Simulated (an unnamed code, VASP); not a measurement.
## SnO: VASP beside the unnamed code

The input INCAR:

```
  PREC = Accurate
  ENCUT = 1340
  EDIFF = 1E-6
  ISMEAR = -1
  SIGMA = 0.02
  LREAL = False
  LASPH = True
  NELM = 120
  ALGO = Normal
  ISIF = 2
  LWAVE = False
  LCHARG = True
  LELF = True
  LVHAR = True
  NBANDS = 28
  GGA_COMPAT = False
```

Contents of KPOINTS:

```
Automatic mesh
0
Gamma
  6 6 6
```

Contents of POSCAR:

```
SnO
1.0
    3.7926488455      0.0000000000      0.0000000000
    0.0000000000      3.7926488455      0.0000000000
    0.0000000000      0.0000000000      4.7582138958
Sn O
2 2
Direct
    0.5000000000      0.0000000000      0.2410340807
    0.0000000000      0.5000000000      0.7589659193
    0.0000000000      0.0000000000      0.0000000000
    0.5000000000      0.5000000000      0.0000000000
```

Input for the unnamed code:

```yaml
crystal:
  lattice:
    - [3.7926488455, 0.0, 0.0]
    - [0.0, 3.7926488455, 0.0]
    - [0.0, 0.0, 4.7582138958]
  atoms:
    - { symbol: Sn, position: [0.5, 0.0, 0.2410340807] }
    - { symbol: Sn, position: [0.0, 0.5, 0.7589659193] }
    - { symbol: O, position: [0.0, 0.0, 0.0] }
    - { symbol: O, position: [0.5, 0.5, 0.0] }
kpoints:
  mp_grid: { grid: [6, 6, 6] }
  band_path:
    path:
      - [0.0, 0.0, 0.0]
      - [0.0, 0.5, 0.0]
      - [0.5, 0.5, 0.0]
      - [0.0, 0.0, 0.5]
      - [0.0, 0.5, 0.5]
      - [0.5, 0.5, 0.5]
      - [0.05, 0.05, 0.0]
    npoints: 1
hamiltonian:
  xc: lda
scf:
  occupations: { method: fermi_dirac, width: 0.02 }
  n_extra_bands: 5
output:
  forces: true
  stress: true
  eigenvalues: true
```

Alike in both runs: task single point; functional LDA; k mesh 6 × 6 × 6; occupations fermi-dirac, width 0.02 eV; no spin polarisation.

```csv
,VASP,unnamed code
version,VASP 6.6.1,unnamed code
potentials or method,"VASP PAW LDA potentials, release 64 (Sn_d, O_h)","plane waves, PAW"
plane-wave cutoff (eV),1340,420
valence electrons in the cell,40,40
```

The unnamed code gave:

- pressure (GPa): -1.9
- traceless stress, the component that is largest in VASP (GPa): 0.24
- rms of the force components (eV/Å): 0.050

**Question.** What did VASP give for the same quantities?

**Answer.** Pressure (GPa): -1.6; traceless stress, the component that is largest in VASP (GPa): 0.28; rms of the force components (eV/Å): 0.008.

LDA's correlation is that of Perdew and Zunger in VASP and of Perdew and Wang (1992) in the unnamed code. Atom by atom the forces differ by 0.042 eV/Å (rms over components).

Time and hardware:

|  | VASP | unnamed code |
| --- | --- | --- |
| wall time | not given | 1.9 s |
| run on | 1 core | 2 threads |
| processor | Intel Xeon Platinum 8559C (Emerald Rapids) | not recorded |
| launch command | `mpirun -np 1 vasp_std > vasp.out` | `dft run input.yaml --threads 2 --pin off --max-ram 2211MiB --backend cpu --events-out ev --progress --plain --runs-dir out` |

Each time is that of a single run on a shared host, so it is rough. A run may also have computed things that aren't shown. The unnamed code was a development build.
